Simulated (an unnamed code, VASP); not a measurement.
One calculation of S, two programs

```xyz
1
Lattice="0.0000 4.1513 4.1310 1.0507 0.0000 4.1310 1.0507 4.1513 0.0000" Properties=species:S:1:pos:R:3 pbc="T T T"
S     1.0507    4.1513    4.1310
```

Alike in both runs: functional PBE; k mesh 26 × 26 × 26; occupations gaussian, width 0.1 eV; no spin polarisation.

The unnamed code relaxed the structure, and its values are those at the end. VASP's run is a single point on that final structure, the one shown.

|  | VASP | unnamed code |
| --- | --- | --- |
| version | VASP 6.6.1 | unnamed code |
| potentials or method | VASP PAW PBE potentials, release 64 (S) | scalar-relativistic, plane waves, PAW |
| plane-wave cutoff (eV) | 520 | 420 |
| valence electrons in the cell | 6 | 6 |

```tsv
	VASP	unnamed code	unnamed code less VASP
gap on the k mesh at the Fermi level (eV)	none	none	-
pressure (GPa)	-0.2	0.0	+0.20
```

A gap of «none» marks a metal or a gap that the smearing closes. The functional is the same, so the differences come from potentials, cutoffs and numerics.

Cost of the runs:

|  | unnamed code | VASP |
| --- | --- | --- |
| wall time | 17 min | not given |
| run on | 1 thread | 1 core |
| processor | Arm Neoverse V2 | Intel Xeon 6975P-C |
| launch command | `dft run input.yaml --threads 1 --pin off --max-ram 2560MiB --backend cpu --events-out ev --progress --plain --runs-dir out` | `mpirun -np 1 vasp_std > vasp.out` |

Each run was timed once on a host shared with other jobs, which can slow it. The unnamed code's time covers its whole relaxation, of 28 steps. The unnamed code was a development build.
